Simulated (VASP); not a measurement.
# Ti (Fm-3m) in VASP: further runs

The runs below take Ti through single point, with PBE.

Everything below comes from runs of VASP 6.6.1. Logs are shortened: lines on timing, memory, paths and dates and some standing lists are left out, and cuts for length are marked.

## Step 1: The cell of the first run

Symmetry: Fm-3m, No. 225, cubic system. Conventional cell: a = 4.112 Å, b = 4.112 Å, c = 4.112 Å, α = 90.00°, β = 90.00°, γ = 90.00°. Ti (site symmetry m-3m) has 12 Ti at 2.91 Å within 3.8 Å.

This isn't the form of Ti at room conditions, which is hcp.

## Step 2: Single point, PBE, collinear spin (17.38 Å³/atom)

Input file INCAR:

```
ALGO = Normal
EDIFF = 1E-6
ENCUT = 520
GGA = PE
ISIF = 2
ISMEAR = 0
ISPIN = 2
LASPH = T
LCHARG = F
LMAXMIX = 4
LORBIT = 11
LREAL = F
LWAVE = F
MAGMOM = 0.125
NBANDS = 16
NELM = 150
NUPDOWN = 0.125
PREC = Accurate
SIGMA = 0.15
```

Input file KPOINTS:

```
k-points
0
Gamma
  20 20 20
```

Input file POSCAR:

```
Ti
1.0
    0.0000000000      2.0559779607      2.0559779607
    2.0559779607      0.0000000000      2.0559779607
    2.0559779607      2.0559779607      0.0000000000
Ti
1
Direct
    0.0000000000      0.0000000000      0.0000000000
```

Potentials or basis: VASP PAW PBE potentials, release 64 (Ti_sv).

On the command line:

```console
cat potpaw_PBE.64/Ti_sv/POTCAR > POTCAR
mpirun -np 1 vasp_std > vasp.out
```

OUTCAR:

```text
EDIFF = 1E-6
   ENCUT = 520
   GGA = PE
   ISIF = 2
   ISMEAR = 0
   ISPIN = 2
   LASPH = T
   LORBIT = 11
   LREAL = F
   NELM = 150
   NUPDOWN = 0.125
   PREC = Accurate

 ion  position               nearest neighbor table
   1  0.000  0.000  0.000-

  LATTYP: Found a face centered cubic cell.
 ALAT       =     4.1119559214

  Lattice vectors:

 A1 = (   0.0000000000,   2.0559779607,   2.0559779607)
 A2 = (   2.0559779607,   0.0000000000,   2.0559779607)
 A3 = (   2.0559779607,   2.0559779607,   0.0000000000)

Analysis of symmetry for initial positions (statically):
=====================================================================
 Subroutine PRICEL returns:
 Original cell was already a primitive cell.

 Routine SETGRP: Setting up the symmetry group for a
 face centered cubic supercell.

 Subroutine GETGRP returns: Found 48 space group operations
 (whereof 48 operations were pure point group operations)
 out of a pool of 48 trial point group operations.

The static configuration has the point symmetry O_h .

Analysis of symmetry for dynamics (positions and initial velocities):
=====================================================================
 Subroutine PRICEL returns:
 Original cell was already a primitive cell.

 Routine SETGRP: Setting up the symmetry group for a
 face centered cubic supercell.

 Subroutine GETGRP returns: Found 48 space group operations
 (whereof 48 operations were pure point group operations)
 out of a pool of 48 trial point group operations.

The dynamic configuration has the point symmetry O_h .

Analysis of structural, dynamic, and magnetic symmetry:
=====================================================================
 Subroutine PRICEL returns:
 Original cell was already a primitive cell.

 Routine SETGRP: Setting up the symmetry group for a
 face centered cubic supercell.

 Subroutine GETGRP returns: Found 48 space group operations
 (whereof 48 operations were pure point group operations)
 out of a pool of 48 trial point group operations.

The overall configuration has the point symmetry O_h .

 Subroutine INISYM returns: Found 48 space group operations
 (whereof 48 operations are pure point group operations),
 and found     1 'primitive' translations

----------------------------------------------------------------------------------------

                                     Primitive cell

  volume of cell :      17.3814

  direct lattice vectors                    reciprocal lattice vectors
     0.000000000  2.055977961  2.055977961    -0.243193268  0.243193268  0.243193268
     2.055977961  0.000000000  2.055977961     0.243193268 -0.243193268  0.243193268
     2.055977961  2.055977961  0.000000000     0.243193268  0.243193268 -0.243193268

  length of vectors
     2.907591916  2.907591916  2.907591916     0.421223097  0.421223097  0.421223097

  position of ions in fractional coordinates (direct lattice)
     0.000000000  0.000000000  0.000000000

  ion indices of the primitive-cell ions
   primitive index   ion index
                 1           1

----------------------------------------------------------------------------------------

 KPOINTS: k-points

Automatic generation of k-mesh.
 Grid dimensions read from file:
 generate k-points for:   20   20   20

 Generating k-lattice:

  Cartesian coordinates                     Fractional coordinates (reciprocal lattice)
    -0.012159663  0.012159663  0.012159663     0.050000000  0.000000000  0.000000000
     0.012159663 -0.012159663  0.012159663     0.000000000  0.050000000  0.000000000
     0.012159663  0.012159663 -0.012159663     0.000000000  0.000000000  0.050000000

  Length of vectors
     0.021061155  0.021061155  0.021061155

  Shift w.r.t. Gamma in fractional coordinates (k-lattice)
     0.000000000  0.000000000  0.000000000

 Subroutine IBZKPT returns following result:
 ===========================================

 Found    256 irreducible k-points:

 Following reciprocal coordinates:
            Coordinates               Weight
  0.000000  0.000000  0.000000      1.000000
  0.050000  0.000000  0.000000      8.000000
  0.100000  0.000000  0.000000      8.000000
  0.150000  0.000000  0.000000      8.000000
  0.200000  0.000000  0.000000      8.000000
  0.250000  0.000000  0.000000      8.000000
[... 16 lines left out ...]
 -0.400000  0.050000  0.000000     24.000000
 -0.350000  0.050000  0.000000     24.000000
 [... further k-points ...]
   k-points           NKPTS =    256   k-points in BZ     NKDIM =    256   number of bands    NBANDS=     16
   number of dos      NEDOS =    301   number of ions     NIONS =      1
   total plane-waves  NPLWV =  13824
   dimension x,y,z NGX =    24 NGY =   24 NGZ =   24
   dimension x,y,z NGXF=    48 NGYF=   48 NGZF=   48
   ions per type =               1
   NGX,Y,Z   is equivalent  to a cutoff of  13.72, 13.72, 13.72 a.u.
   NGXF,Y,Z  is equivalent  to a cutoff of  27.44, 27.44, 27.44 a.u.
 SYSTEM =  unknown system
   PREC   = accura    normal or accurate (medium, high low for compatibility)
   ISTART =      0    job   : 0-new  1-cont  2-samecut
   ICHARG =      2    charge: 1-file 2-atom 10-const
   ISPIN  =      2    spin polarized calculation?
   LNONCOLLINEAR =      F non collinear calculations
   LSORBIT =      F    spin-orbit coupling
   LASPH  =      T    aspherical Exc in radial PAW
   ENCUT  =  520.0 eV  38.22 Ry    6.18 a.u.   5.41  5.41  5.41*2*pi/ulx,y,z
   NELM   =    150;   NELMIN=  2; NELMDL= -5     # of ELM steps
   EDIFF  = 0.1E-05   stopping-criterion for ELM
   LREAL  =      F    real-space projection
   EDIFFG = 0.1E-04   stopping-criterion for IOM
   NSW    =      0    number of steps for IOM
   IBRION =     -1    ionic relax: 0-MD 1-quasi-New 2-CG
   NFREE  =      0    steps in history (QN), initial steepest desc. (CG)
   ISIF   =      2    stress and relaxation
   ISYM   =      2    0-nonsym 1-usesym 2-fastsym
   POTIM  = 0.5000    time-step for ionic-motion
   TEBEG  =    0.0;   TEEND  =   0.0 temperature during run
   PSTRESS=    0.0 pullay stress
   NELECT =      12.0000    total number of electrons
   NUPDOWN=       0.1250    fix difference up-down
   EMIN   =  10.00;   EMAX   =-10.00  energy-range for DOS
   EFERMI =   0.00;   METHOD = LEGACY
   ISMEAR =     0;   SIGMA  =   0.15  broadening in eV -4-tet -1-fermi 0-gaus
   EFERMI_NEDOS =   21; number of points for ismear=-14 and -15
   IALGO  =     38    algorithm
   IMIX   =      4    mixing-type and parameters
     AMIX     =   0.40;   BMIX     =  1.00
     AMIX_MAG =   1.60;   BMIX_MAG =  1.00
  volume/ion in A,a.u.               =      17.38       117.30
  Fermi-wavevector in a.u.,A,eV,Ry     =   1.446905  2.734255 28.484275  2.093535
  Thomas-Fermi vector in A             =   2.564921
   LORBIT       =     11    0 simple, 1 ext, 2 COOP (PROOUT), +10 PAW based schemes
   GGA     = PE    functional components
   LHFCALC =     F    Hartree Fock is set to
   AEXX    =    0.0000 exact exchange contribution
   IVDW    =     0    specifies the selected vdW correction
   LEPSILON=     F    determine dielectric tensor
   LRPA    =     F    only Hartree local field effects (RPA)
 spin polarized calculation
 Gauss-broadening in eV      SIGMA  =   0.15
  energy-cutoff  :      520.00
  volume of cell :       17.38
 maximum number of plane-waves:       495
 NGX is ok and might be reduce to    24

 number of electron      12.0000002 magnetization       0.1250000

 Free energy of the ion-electron system (eV)
  ---------------------------------------------------
  ext. energy  EPLUGINS =         0.00000000
  ---------------------------------------------------
  free energy    TOTEN  =        -7.78609145 eV

  energy without entropy =       -7.76656120  energy(sigma->0) =       -7.77632633

 E-fermi :   8.1890     XC(G=0): -11.4948

 val. band max:        8.2351268188   @ k =  -0.3500   0.3000   0.1000
 cond. band min:       8.1921805947   @ k =  -0.3500   0.3500   0.1500
 fundamental gap:     -0.0429462241
 Fermi energy:         8.2388984862

 spin component 1

 k-point     1 :       0.0000    0.0000    0.0000
  band No.  band energies     occupation
      1     -48.5348      1.00000
      2     -24.3948      1.00000
      3     -24.3948      1.00000
      4     -24.3948      1.00000
      5       2.0702      1.00000
      6       9.0395      0.00000
[... 8 lines left out ...]
     15      31.6814      0.00000
     16      32.7991      0.00000

 k-point     2 :       0.0500    0.0000    0.0000
  band No.  band energies     occupation
      1     -48.5319      1.00000
      2     -24.4118      1.00000
      3     -24.3970      1.00000
      4     -24.3970      1.00000
      5       2.1514      1.00000
      6       8.9889      0.00000
[... 8 lines left out ...]
     15      32.0409      0.00000
     16      32.7730      0.00000
[... 387 lines left out ...]
      5       5.4780      1.00000
      6       8.4076      0.05582
[... 8 lines left out ...]
     15      30.4284      0.00000
     16      30.7970      0.00000

 k-point    24 :      -0.3500    0.0500    0.0000
  band No.  band energies     occupation
      1     -48.4320      1.00000
      2     -24.9507      1.00000
      3     -24.4844      1.00000
      4     -24.4625      1.00000
      5       5.1763      1.00000
      6       8.1951      0.66022
[... 8 lines left out ...]
     15      30.2691      0.00000
     16      30.7451      0.00000

 [... further k-points ...]

 spin component 2

 k-point     1 :       0.0000    0.0000    0.0000
  band No.  band energies     occupation
      1     -48.4613      1.00000
      2     -24.3217      1.00000
      3     -24.3217      1.00000
      4     -24.3217      1.00000
      5       2.1650      1.00000
      6       9.1359      0.00000
[... 8 lines left out ...]
     15      31.7454      0.00000
     16      32.9078      0.00000

 k-point     2 :       0.0500    0.0000    0.0000
  band No.  band energies     occupation
      1     -48.4584      1.00000
      2     -24.3386      1.00000
      3     -24.3238      1.00000
      4     -24.3238      1.00000
      5       2.2462      1.00000
      6       9.0855      0.00000
[... 8 lines left out ...]
     15      32.1159      0.00000
     16      32.8813      0.00000
[... 387 lines left out ...]
      5       5.5812      1.00000
      6       8.4941      0.00201
[... 8 lines left out ...]
     15      30.5085      0.00000
     16      30.8820      0.00000

 k-point    24 :      -0.3500    0.0500    0.0000
  band No.  band energies     occupation
      1     -48.3587      1.00000
      2     -24.8765      1.00000
      3     -24.4110      1.00000
      4     -24.3891      1.00000
      5       5.2766      1.00000
      6       8.2880      0.17537
[... 8 lines left out ...]
     15      30.3470      0.00000
     16      30.8334      0.00000

 [... further k-points ...]
[... 5 lines left out ...]
  --------------------------------------------------------------------------------------
  -------------------------------------------------------------------------------------
  Total       -0.0161732     -0.0161732     -0.0161732      0.0000000     -0.0000000     -0.0000000
  in kB       -1.4908071     -1.4908071     -1.4908071      0.0000000     -0.0000000     -0.0000000
  external PRESSURE =      -1.4908071 kB  Pullay stress =       0.0000000 kB

 VOLUME and BASIS-vectors are now :
 -----------------------------------------------------------------------------
  energy-cutoff  :      520.00
  volume of cell :       17.38
      direct lattice vectors                 reciprocal lattice vectors
     0.000000000  2.055977961  2.055977961    -0.243193268  0.243193268  0.243193268
     2.055977961  0.000000000  2.055977961     0.243193268 -0.243193268  0.243193268
     2.055977961  2.055977961  0.000000000     0.243193268  0.243193268 -0.243193268

 POSITION                                       TOTAL-FORCE (eV/Angst)
 -----------------------------------------------------------------------------------
      0.00000      0.00000      0.00000         0.000000      0.000000      0.000000
 -----------------------------------------------------------------------------------
    total drift:                                0.000000     -0.000000     -0.000000

  FREE ENERGIE OF THE ION-ELECTRON SYSTEM (eV)
  ---------------------------------------------------
  free  energy   TOTEN  =        -7.7860914527 eV

  energy  without entropy=       -7.7665612005  energy(sigma->0) =       -7.77632633

 total charge

# of ion       s       p       d       tot
------------------------------------------
    1        2.247   6.119   1.889  10.255

 magnetization (x)

# of ion       s       p       d       tot
------------------------------------------
    1        0.001   0.009   0.074   0.084
```

Run time: 81 s. Hardware: 1 thread of AMD EPYC 9R45 (Zen 5), shared host; peak memory 0.2 GiB.

What came out:

| Quantity | Value |
| --- | --- |
| Free energy | -7.7861 eV |
| Pressure | -0.1 GPa |
| Net moment | 0.12 μB per cell |
| Site moments | Ti +0.08 μB |
| Valence electrons inside the program's atomic spheres | Ti 10.26 |

Caveat: the total moment is fixed, so each spin has its own Fermi level and the state may be an excited one.

## Step 3: Single point, PBE, collinear spin (17.38 Å³/atom)

Input file INCAR:

```
  ALGO = Fast
  EDIFF = 1E-6
  ENCUT = 520
  GGA = PE
  ISIF = 2
  ISMEAR = 0
  ISPIN = 2
  LASPH = True
  LCHARG = False
  LMAXMIX = 4
  LORBIT = 11
  LREAL = False
  LWAVE = False
  MAGMOM = 0.625
  NBANDS = 16
  NELM = 150
  NUPDOWN = 0.625
  PREC = Accurate
  SIGMA = 0.15
```

KPOINTS is that of step 2.

POSCAR is that of step 2.

Potentials or basis: VASP PAW PBE potentials, release 64 (Ti_sv).

On the command line:

```console
cat potpaw_PBE.64/Ti_sv/POTCAR > POTCAR
mpirun -np 1 vasp_std > vasp.out
```

It took 1.9 min on 1 thread of AMD EPYC 9R45 (Zen 5), shared host; peak memory 0.2 GiB.

It converged, with:

| Quantity | Value |
| --- | --- |
| Free energy | -7.7473 eV |
| Pressure | 0.8 GPa |
| Net moment | 0.62 μB per cell |
| Site moments | Ti +0.42 μB |
| Valence electrons inside the program's atomic spheres | Ti 10.26 |

Caveat: the total moment is fixed, so each spin has its own Fermi level and the state may be an excited one.
